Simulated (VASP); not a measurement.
A run of VASP 6.6.1 is set up as follows.

Contents of INCAR:

```
SYSTEM = Co
PREC     = Accurate       ! precision mode
ENCUT    = 520            ! plane-wave cutoff, eV
EDIFF    = 1E-6           ! SCF threshold, eV
ISMEAR   = -1             ! smearing method
SIGMA    = 0.05           ! smearing width, eV
LREAL    = .False.        ! projectors in reciprocal space
LASPH    = .True.         ! aspherical terms in the spheres
NELM     = 80             ! most SCF steps
ALGO     = Normal         ! electronic algorithm
ISIF     = 2              ! what is computed and relaxed
LWAVE    = .False.        ! write WAVECAR
LCHARG   = .False.        ! write CHGCAR
GGA      = PE             ! functional
NBANDS   = 10             ! bands
```

KPOINTS

```
regular mesh
0
Gamma
  21 21 21
  0 0 0
```

Contents of POSCAR:

```
Co
1.0
   -1.3338035927      1.3338035927      1.3338035927
    1.3338035927     -1.3338035927      1.3338035927
    1.3338035927      1.3338035927     -1.3338035927
Co
1
Direct
    0.0000000000      0.0000000000      0.0000000000
```

Potentials or basis: VASP PAW PBE potentials, release 64 (Co).

The run is started by

```console
$ cat potpaw_PBE.64/Co/POTCAR > POTCAR
$ mpirun -np 1 vasp_std > vasp.out
```

Task: Estimate the pressure.

Result: 30.8 GPa.

Caveat: the run has no spin polarisation. Spin polarisation is off, so any magnetic state and its effect on volume and gap are missing.

Time and hardware: the PBE single point behind this took 26 s of wall time on one MPI rank of AMD EPYC 7R43 (Zen 3). The host was shared, so the time is rough.
